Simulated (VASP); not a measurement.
# TiRu3O8 (Immm) in VASP: single point with PBE

Aim: the single point of TiRu3O8 with PBE.

Everything below comes from runs of VASP 6.6.1. Logs are shortened: lines on timing, memory, paths and dates and some standing lists are left out, and cuts for length are marked.

## 1. The cell of the first run

Symmetry: Immm, No. 71, orthorhombic system. The conventional cell has a = 5.928 Å, b = 6.592 Å, c = 6.595 Å, α = 90.00°, β = 90.00°, γ = 90.00°. Ti (site symmetry mmm) has 6 O at 1.95 to 2.06 Å within 2.6 Å. Ru (site symmetry 2mm) has 6 O at 1.98 to 1.99 Å within 2.6 Å. Within 2.5 Å of Ru (site symmetry mmm) lie 6 O at 1.91 to 2.02 Å. O (site symmetry m) has 1 Ti at 1.95 Å and 2 Ru at 1.98 to 2.02 Å and 10 O at 2.64 to 2.86 Å within 2.9 Å. O (site symmetry mm2) has 3 Ru at 1.91 to 1.99 Å within 2.5 Å. O (site symmetry mm2) has 2 Ru at 1.98 Å and 1 Ti at 2.06 Å and 1 O at 2.48 Å within 2.6 Å.

## 2. Single point, PBE

Input file INCAR:

```
PREC = Accurate ; ENCUT = 600
EDIFF = 1E-6 ; ISMEAR = -1
SIGMA = 0.15 ; LREAL = F
LASPH = T ; NELM = 120
ALGO = Normal ; ISIF = 2
LWAVE = F ; LCHARG = T
GGA = PE ; LELF = T
LVHAR = T ; NBANDS = 63
GGA_COMPAT = F
```

Input file KPOINTS:

```
regular mesh
0
Gamma
  8 8 8
```

Input file POSCAR:

```
TiRu3O8
1.0
   -2.9639999421      3.2957947799      3.2973411065
    2.9639999421     -3.2957947799      3.2973411065
    2.9639999421      3.2957947799     -3.2973411065
Ti Ru O
1 3 8
Direct
    0.5000000000      0.5000000000      0.0000000000
    0.0000000000      0.7402793555      0.7402793555
    0.0000000000      0.2597206445      0.2597206445
    0.5000000000      0.0000000000      0.5000000000
    0.7001908069      0.7413979117      0.4415887186
    0.7001908069      0.2586020883      0.9587928952
    0.2104492726      0.7104492726      0.5000000000
    0.1881928088      0.1881928088      0.0000000000
    0.2998091931      0.7413979117      0.0412071048
    0.2998091931      0.2586020883      0.5584112814
    0.7895507274      0.2895507274      0.5000000000
    0.8118071912      0.8118071912      0.0000000000
```

Potentials or basis: VASP PAW PBE potentials, release 64 (Ti_sv, Ru_pv, O).

Launch:

```
$ cat potpaw_PBE.64/Ti_sv/POTCAR potpaw_PBE.64/Ru_pv/POTCAR potpaw_PBE.64/O/POTCAR > POTCAR
$ mpirun -np 1 vasp_std > vasp.out
```

OUTCAR:

```text
PREC = Accurate
   ENCUT = 600
   EDIFF = 1E-6
   ISMEAR = -1
   LREAL = F
   LASPH = T
   NELM = 120
   ISIF = 2
   GGA = PE

 ion  position               nearest neighbor table
   1  0.500  0.500  0.000-   6 1.95   9 1.95   5 1.95  10 1.95   8 2.06  12 2.06   4 2.96   4 2.96

   2  0.000  0.740  0.740-   5 1.98   9 1.98   8 1.98  12 1.98  11 1.99   7 1.99   3 2.85   3 3.08

   3  0.000  0.260  0.260-  10 1.98   6 1.98  12 1.98   8 1.98  11 1.99   7 1.99   2 2.85   2 3.08

   4  0.500  0.000  0.500-   7 1.91  11 1.91  10 2.02   5 2.02   6 2.02   9 2.02   1 2.96   1 2.96

   5  0.700  0.741  0.442-   1 1.95   2 1.98   4 2.02
   6  0.700  0.259  0.959-   1 1.95   3 1.98   4 2.02
   7  0.210  0.710  0.500-   4 1.91   3 1.99   2 1.99
   8  0.188  0.188  0.000-   2 1.98   3 1.98   1 2.06
   9  0.300  0.741  0.041-   1 1.95   2 1.98   4 2.02
  10  0.300  0.259  0.558-   1 1.95   3 1.98   4 2.02
  11  0.790  0.290  0.500-   4 1.91   3 1.99   2 1.99
  12  0.812  0.812  0.000-   3 1.98   2 1.98   1 2.06

  LATTYP: Found a body centered orthorhombic cell.
 ALAT       =     5.9279998842
 B/A-ratio  =     1.1119415804
 C/A-ratio  =     1.1124632830

  Lattice vectors:

 A1 = (  -2.9639999421,   3.2957947799,   3.2973411065)
 A2 = (   2.9639999421,  -3.2957947799,   3.2973411065)
 A3 = (   2.9639999421,   3.2957947799,  -3.2973411065)

Analysis of symmetry for initial positions (statically):
=====================================================================
 Subroutine PRICEL returns:
 Original cell was already a primitive cell.

 Routine SETGRP: Setting up the symmetry group for a
 body centered orthorhombic supercell.

 Subroutine GETGRP returns: Found  8 space group operations
 (whereof  8 operations were pure point group operations)
 out of a pool of  8 trial point group operations.

The static configuration has the point symmetry D_2h.

Analysis of symmetry for dynamics (positions and initial velocities):
=====================================================================
 Subroutine PRICEL returns:
 Original cell was already a primitive cell.

 Routine SETGRP: Setting up the symmetry group for a
 body centered orthorhombic supercell.

 Subroutine GETGRP returns: Found  8 space group operations
 (whereof  8 operations were pure point group operations)
 out of a pool of  8 trial point group operations.

The dynamic configuration has the point symmetry D_2h.

 Subroutine INISYM returns: Found  8 space group operations
 (whereof  8 operations are pure point group operations),
 and found     1 'primitive' translations

----------------------------------------------------------------------------------------

                                     Primitive cell

  volume of cell :     128.8434

  direct lattice vectors                    reciprocal lattice vectors
    -2.963999942  3.295794780  3.297341106     0.000000000  0.151708475  0.151637330
     2.963999942 -3.295794780  3.297341106     0.168690961  0.000000000  0.151637330
     2.963999942  3.295794780 -3.297341106     0.168690961  0.151708475  0.000000000

  length of vectors
     5.524492489  5.524492489  5.524492489     0.214497881  0.226827071  0.226874639

  position of ions in fractional coordinates (direct lattice)
     0.500000000  0.500000000  0.000000000
     0.000000000  0.740279356  0.740279356
     0.000000000  0.259720644  0.259720644
     0.500000000  0.000000000  0.500000000
     0.700190807  0.741397912  0.441588719
     0.700190807  0.258602088  0.958792895
     0.210449273  0.710449273  0.500000000
     0.188192809  0.188192809  0.000000000
     0.299809193  0.741397912  0.041207105
     0.299809193  0.258602088  0.558411281
     0.789550727  0.289550727  0.500000000
     0.811807191  0.811807191  0.000000000

  ion indices of the primitive-cell ions
   primitive index   ion index
                 1           1
                 2           2
                 3           3
                 4           4
                 5           5
                 6           6
                 7           7
                 8           8
                 9           9
                10          10
                11          11
                12          12

----------------------------------------------------------------------------------------

 KPOINTS: regular mesh

Automatic generation of k-mesh.
 Grid dimensions read from file:
 generate k-points for:    8    8    8

 Generating k-lattice:

  Cartesian coordinates                     Fractional coordinates (reciprocal lattice)
     0.000000000  0.018963559  0.018954666     0.125000000 -0.000000000  0.000000000
     0.021086370  0.000000000  0.018954666     0.000000000  0.125000000  0.000000000
     0.021086370  0.018963559  0.000000000     0.000000000 -0.000000000  0.125000000

  Length of vectors
     0.026812235  0.028353384  0.028359330

  Shift w.r.t. Gamma in fractional coordinates (k-lattice)
     0.000000000  0.000000000  0.000000000

 Subroutine IBZKPT returns following result:
 ===========================================

 Found     95 irreducible k-points:

 Following reciprocal coordinates:
            Coordinates               Weight
  0.000000  0.000000  0.000000      1.000000
  0.125000 -0.000000  0.000000      4.000000
  0.250000 -0.000000  0.000000      4.000000
  0.375000 -0.000000  0.000000      4.000000
  0.500000 -0.000000  0.000000      2.000000
 -0.000000  0.125000  0.000000      4.000000
[... 16 lines left out ...]
  0.125000  0.375000  0.000000      8.000000
  0.250000  0.375000  0.000000      8.000000
 [... further k-points ...]
   k-points           NKPTS =     95   k-points in BZ     NKDIM =     95   number of bands    NBANDS=     63
   number of dos      NEDOS =    301   number of ions     NIONS =     12
   total plane-waves  NPLWV = 110592
   dimension x,y,z NGX =    48 NGY =   48 NGZ =   48
   dimension x,y,z NGXF=    96 NGYF=   96 NGZF=   96
   ions per type =               1   3   8
   NGX,Y,Z   is equivalent  to a cutoff of  14.44, 14.44, 14.44 a.u.
   NGXF,Y,Z  is equivalent  to a cutoff of  28.89, 28.89, 28.89 a.u.
 SYSTEM =  unknown system
   PREC   = accura    normal or accurate (medium, high low for compatibility)
   ISTART =      0    job   : 0-new  1-cont  2-samecut
   ICHARG =      2    charge: 1-file 2-atom 10-const
   ISPIN  =      1    spin polarized calculation?
   LNONCOLLINEAR =      F non collinear calculations
   LSORBIT =      F    spin-orbit coupling
   LASPH  =      T    aspherical Exc in radial PAW
   ENCUT  =  600.0 eV  44.10 Ry    6.64 a.u.  11.03 11.03 11.03*2*pi/ulx,y,z
   NELM   =    120;   NELMIN=  2; NELMDL= -5     # of ELM steps
   EDIFF  = 0.1E-05   stopping-criterion for ELM
   LREAL  =      F    real-space projection
   EDIFFG = 0.1E-04   stopping-criterion for IOM
   NSW    =      0    number of steps for IOM
   IBRION =     -1    ionic relax: 0-MD 1-quasi-New 2-CG
   NFREE  =      0    steps in history (QN), initial steepest desc. (CG)
   ISIF   =      2    stress and relaxation
   ISYM   =      2    0-nonsym 1-usesym 2-fastsym
   POTIM  = 0.5000    time-step for ionic-motion
   TEBEG  =    0.0;   TEEND  =   0.0 temperature during run
   PSTRESS=    0.0 pullay stress
   NELECT =     102.0000    total number of electrons
   NUPDOWN=      -1.0000    fix difference up-down
   EMIN   =  10.00;   EMAX   =-10.00  energy-range for DOS
   EFERMI =   0.00;   METHOD = LEGACY
   ISMEAR =    -1;   SIGMA  =   0.15  broadening in eV -4-tet -1-fermi 0-gaus
   EFERMI_NEDOS =   21; number of points for ismear=-14 and -15
   IALGO  =     38    algorithm
   IMIX   =      4    mixing-type and parameters
     AMIX     =   0.40;   BMIX     =  1.00
     AMIX_MAG =   1.60;   BMIX_MAG =  1.00
  volume/ion in A,a.u.               =      10.74        72.46
  Fermi-wavevector in a.u.,A,eV,Ry     =   1.514447  2.861890 31.205648  2.293550
  Thomas-Fermi vector in A             =   2.624104
   LORBIT       =      0    0 simple, 1 ext, 2 COOP (PROOUT), +10 PAW based schemes
   GGA     = PE    functional components
   LHFCALC =     F    Hartree Fock is set to
   AEXX    =    0.0000 exact exchange contribution
   IVDW    =     0    specifies the selected vdW correction
   LEPSILON=     F    determine dielectric tensor
   LRPA    =     F    only Hartree local field effects (RPA)
 non-spin polarized calculation
  energy-cutoff  :      600.00
  volume of cell :      128.84
 maximum number of plane-waves:      4332
 NGX is ok and might be reduce to    48
   NGX = 23   NGY = 23   NGZ = 23

 number of electron     101.9999984 magnetization

 Free energy of the ion-electron system (eV)
  ---------------------------------------------------
  ext. energy  EPLUGINS =         0.00000000
  ---------------------------------------------------
  free energy    TOTEN  =       -93.45789573 eV

  energy without entropy =      -92.88156726  energy(sigma->0) =      -93.16973150

 E-fermi :   6.3665     XC(G=0): -11.7076

 val. band max:        6.3653781332   @ k =   0.5000  -0.3750   0.1250
 cond. band min:       6.3699545272   @ k =  -0.3750   0.3750   0.1250
 fundamental gap:      0.0045763940
 Fermi energy:         6.3664620558

 k-point     1 :       0.0000    0.0000    0.0000
  band No.  band energies     occupation
      1     -51.3808      2.00000
      2     -37.6494      2.00000
      3     -37.5956      2.00000
      4     -37.4732      2.00000
      5     -37.4607      2.00000
      6     -37.4504      2.00000
[... 55 lines left out ...]
     62      10.4755      0.00000
     63      10.5647      0.00000

 k-point     2 :       0.1250   -0.0000    0.0000
  band No.  band energies     occupation
      1     -51.3808      2.00000
      2     -37.6497      2.00000
      3     -37.5948      2.00000
      4     -37.4730      2.00000
      5     -37.4613      2.00000
      6     -37.4505      2.00000
[... 55 lines left out ...]
     62      10.4067      0.00000
     63      10.8050      0.00000

 k-point     3 :       0.2500   -0.0000    0.0000
  band No.  band energies     occupation
      1     -51.3808      2.00000
      2     -37.6505      2.00000
      3     -37.5928      2.00000
      4     -37.4727      2.00000
      5     -37.4628      2.00000
      6     -37.4508      2.00000
[... 1375 lines left out ...]
     62      10.1774      0.00000
     63      11.1710      0.00000

 k-point    24 :       0.2500    0.3750    0.0000
  band No.  band energies     occupation
      1     -51.3809      2.00000
      2     -37.6484      2.00000
      3     -37.5222      2.00000
      4     -37.4678      2.00000
      5     -37.4559      2.00000
      6     -37.4518      2.00000
[... 55 lines left out ...]
     62      10.3374      0.00000
     63      10.8749      0.00000

 [... further k-points ...]

------------------------ aborting loop because EDIFF is reached ----------------------------------------

  FORCE on cell =-STRESS in cart. coord.  units (eV):
  Direction    XX          YY          ZZ          XY          YZ          ZX
  --------------------------------------------------------------------------------------
  -------------------------------------------------------------------------------------
  Total        0.2844223      0.0620200      0.0334564      0.0000000      0.0000000      0.0000000
  in kB        3.5368120      0.7712231      0.4160328      0.0000000      0.0000000      0.0000000
  external PRESSURE =       1.5746893 kB  Pullay stress =       0.0000000 kB

 VOLUME and BASIS-vectors are now :
 -----------------------------------------------------------------------------
  energy-cutoff  :      600.00
  volume of cell :      128.84
      direct lattice vectors                 reciprocal lattice vectors
    -2.963999942  3.295794780  3.297341106     0.000000000  0.151708475  0.151637330
     2.963999942 -3.295794780  3.297341106     0.168690961  0.000000000  0.151637330
     2.963999942  3.295794780 -3.297341106     0.168690961  0.151708475  0.000000000

 POSITION                                       TOTAL-FORCE (eV/Angst)
 -----------------------------------------------------------------------------------
      0.00000      0.00000      3.29734         0.000000      0.000000     -0.000000
      4.38838      0.00000      0.00000         0.005357      0.000000     -0.000000
      1.53962      0.00000      0.00000        -0.005357      0.000000     -0.000000
      0.00000      3.29579      0.00000         0.000000      0.000000     -0.000000
      1.43101      1.31958      3.29734         0.015853      0.023372      0.000000
      1.53299      4.61537     -0.00000        -0.015853      0.023372      0.000000
      2.96400      0.00000      1.38785        -0.000000      0.000000      0.007374
      0.00000      0.00000      1.24107         0.000000      0.000000      0.014291
      1.43101     -1.31958      3.29734         0.015853     -0.023372     -0.000000
      1.53299      1.97622      0.00000        -0.015853     -0.023372     -0.000000
      0.00000      3.29579      1.90950        -0.000000      0.000000     -0.007374
      0.00000      0.00000      5.35361         0.000000      0.000000     -0.014291
 -----------------------------------------------------------------------------------
    total drift:                               -0.000000     -0.000000      0.000000

  FREE ENERGIE OF THE ION-ELECTRON SYSTEM (eV)
  ---------------------------------------------------
  free  energy   TOTEN  =       -93.4578957324 eV

  energy  without entropy=      -92.8815672615  energy(sigma->0) =      -93.16973150
```

It took 24 min on 1 thread of Oxide Virtual Turin-like, shared host; peak memory 0.81 GiB.

What came out:

```yaml
Free_energy: -93.4579 eV
Pressure: 0.2 GPa
Largest_force: 0.028 eV/Å
Band_gap_on_the_k_mesh: zero (bands 51 and 52 overlap by 0.47 eV)
```

Forces in eV/Å, atoms in the order of the input:
```
Ti   0.000  0.000  0.000
Ru   0.005  0.000  0.000
Ru  -0.005  0.000  0.000
Ru   0.000  0.000  0.000
O    0.016  0.023  0.000
O   -0.016  0.023  0.000
O    0.000  0.000  0.007
O    0.000  0.000  0.014
O    0.016 -0.023  0.000
O   -0.016 -0.023  0.000
O    0.000  0.000 -0.007
O    0.000  0.000 -0.014
```

Stress tensor (GPa, compression positive):
```
0.35 0.00 0.00
0.00 0.08 0.00
0.00 0.00 0.04
```

Levels at points of the mesh, in eV from the Fermi level:
| k point | band 49 | band 50 | band 51 | band 52 | band 53 | band 54 |
| --- | --- | --- | --- | --- | --- | --- |
| (0.00, 0.00, 0.00) | -1.08 | -0.77 | -0.56 | -0.22 | -0.05 | 0.49 |
| (0.50, 0.00, 0.00) | -0.57 | -0.37 | -0.25 | 0.35 | 0.45 | 0.85 |
| (0.00, 0.50, 0.00) | -0.58 | -0.48 | 0.15 | 0.35 | 0.69 | 0.70 |
| (0.50, 0.50, 0.00) | -0.41 | -0.38 | 0.02 | 0.21 | 0.22 | 0.74 |
| (0.50, 0.50, 0.50) | -0.46 | -0.23 | -0.21 | 0.19 | 0.61 | 0.85 |

Caveat: semilocal functionals often make such compounds metallic where correlation or magnetic order opens a gap, which also shifts bond lengths.
